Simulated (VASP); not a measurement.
Write the native input for VASP 6.6.1 that does the following.

```yaml
Task: single point
Functional: PBE
Potentials_or_basis: VASP PAW PBE potentials, release 64 (Ho, Hg, Br)
Cutoff: 690 eV
k_mesh: 3 × 3 × 4
Occupations: gaussian, width 0.1 eV
Spin: no spin polarisation
Dipole_correction: no
Second_try: not_converged
Further_INCAR_settings: ALGO = All; EDIFF = 1e-06; NBANDS = 40
```

The structure of HoHgBr4 lies in POSCAR:

```
HoHgBr4
1.0
    6.6494793500      0.0000000000      0.0000000000
   -3.3247396800      5.7586180400      0.0000000000
    0.0000000000      0.0000000000      5.2795929100
Ho Hg Br
1 1 4
Direct
    0.6666666700      0.3333333300      0.0000000000
    0.0000000000      0.0000000000      0.0000000000
    0.3333333300      0.6666666700      0.0000000000
    0.6659176700      0.8329588400      0.5000000000
    0.1670411600      0.8329588400      0.5000000000
    0.1670411600      0.3340823300      0.5000000000
```

The cell was generated, and may not be a known phase.

The input as run:

INCAR

```
SYSTEM = HoHgBr4
PREC = Accurate
ENCUT = 690
EDIFF = 1E-6
ISMEAR = 0
SIGMA = 0.1
LREAL = .FALSE.
LASPH = .TRUE.
NELM = 300
ALGO = All
ISIF = 2
LWAVE = .FALSE.
LCHARG = .FALSE.
GGA = PE
NBANDS = 40
GGA_COMPAT = .FALSE.
LMAXMIX = 6
ISEARCH = 1
KPAR = 4
```

KPOINTS

```
regular mesh
0
G
  3 3 4
  0 0 0
```

Potentials or basis: VASP PAW PBE potentials, release 64 (Ho, Hg, Br).

Command:

```console
$ cat potpaw_PBE.64/Ho/POTCAR potpaw_PBE.64/Hg/POTCAR potpaw_PBE.64/Br/POTCAR > POTCAR
$ mpirun -np 4 vasp_std > vasp.out
```

Results of the run:

```
Pressure               : -0.9 GPa
Largest force          : 0.334 eV/Å
Band gap on the k mesh : zero (an odd number of electrons rules out a gap without spin polarisation)
```

Caveat: the k points lie up to 0.36 Å⁻¹ apart, too coarse for converged energies and pressures of a metal; spin-orbit coupling is left out, which moves the levels of the heavy elements; an odd number of electrons without spin polarisation forces a metal; a magnetic or distorted state may lie lower; the run has no spin polarisation; semilocal functionals describe open f shells poorly, which spoils levels, moments and volumes.

Wall time 12 min on 4 MPI ranks on Intel(R) Xeon(R) Platinum 8559C (Emerald Rapids) (shared host), peak memory 0.61 GiB a rank.
